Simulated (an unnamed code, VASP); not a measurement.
# One calculation of TaS2, two programs

Contents of INCAR:

```
  PREC = Accurate
  ENCUT = 400
  EDIFF = 1E-6
  ISMEAR = 0
  SIGMA = 0.04
  LREAL = F
  LASPH = T
  NELM = 120
  ALGO = Normal
  ISIF = 2
  LWAVE = F
  LCHARG = F
  LDIPOL = T
  IDIPOL = 3
  DIPOL = 0.5 0.5 0.638
  GGA = PS
  IVDW = 13
  NBANDS = 18
  GGA_COMPAT = F
  NELMDL = -8
```

KPOINTS

```
regular mesh
0
Gamma
  12 12 1
```

POSCAR

```
TaS2
1.0
    3.2678454679      0.0000000000      0.0000000000
   -1.6339227340      2.8300371909      0.0000000000
    0.0000000000      0.0000000000     24.6800000000
S Ta
2 1
Direct
    0.6666666667      0.3333333333      0.5747766473
    0.6666666667      0.3333333333      0.7016072887
    0.3333333333      0.6666666667      0.6380589220
```

Input for the unnamed code:

```yaml
crystal:
  lattice:
    - [3.2678454679, 0.0, 0.0]
    - [-1.633922734, 2.8300371909, 0.0]
    - [0.0, 0.0, 24.68]
  atoms:
    - { symbol: S, position: [0.6666666667, 0.3333333333, 0.5747766473] }
    - { symbol: Ta, position: [0.3333333333, 0.6666666667, 0.638058922] }
    - { symbol: S, position: [0.6666666667, 0.3333333333, 0.7016072887] }
basis:
  ecutwfc: 420
kpoints:
  mp_grid: { grid: [12, 12, 1] }
hamiltonian:
  xc: pbesol
  dispersion: d4
  pseudopotentials: { kind: paw, paw: { folder: soft_1 } }
scf:
  occupations: { method: gaussian, width: 0.04 }
  n_extra_bands: 7
  max_iter: 160
output:
  forces: true
  eigenvalues: true
  write_density: true
  write_potential: true
  elf: true
  volumetric_format: npy
efield:
  axis: 3
  dipole_correction: true
```

Alike in both runs: task single point; functional PBEsol; dispersion D4; k mesh 12 × 12 × 1; occupations gaussian, width 0.04 eV; no spin polarisation.

|  | VASP | unnamed code |
| --- | --- | --- |
| version | VASP 6.6.1 | unnamed code |
| potentials or method | VASP PAW PBE potentials, release 64 (S, Ta_pv), cutoff 400 eV | scalar-relativistic, plane waves, PAW |
| valence electrons in the cell | 23 | 25 |

The unnamed code gave:

- gap on the k mesh at the Fermi level (eV): none
- rms of the force components (eV/Å): 0.033

Problem. What did VASP give for the same quantities?

Solution. gap on the k mesh at the Fermi level (eV): none; rms of the force components (eV/Å): 0.035.

VASP's potentials were made for PBE, not for PBEsol, and the unnamed code warns of the same on its side. A gap of «none» marks a metal or a gap that the smearing closes. VASP's potentials hold 23 valence electrons a cell and the unnamed code's 25, so a difference there can come from the potentials and not from the codes.

Neither program's run includes spin-orbit coupling.

Run times:

|  | unnamed code | VASP |
| --- | --- | --- |
| wall time | 6.7 s | not given |
| run on | 2 threads | 1 core |
| processor | AMD EPYC 7R43 (Zen 3) | Intel Xeon Platinum 8488C (Sapphire Rapids) |
| launch command | `dft run input.yaml --threads 2 --pin off --max-ram 5120MiB --backend cpu --events-out ev --progress --plain --runs-dir out` | `mpirun -np 1 vasp_std > vasp.out` |

Each run was timed once on a shared host, so it is rough. A run may also have computed things that aren't shown. The unnamed code was a development build. These times show the scale of the cost.
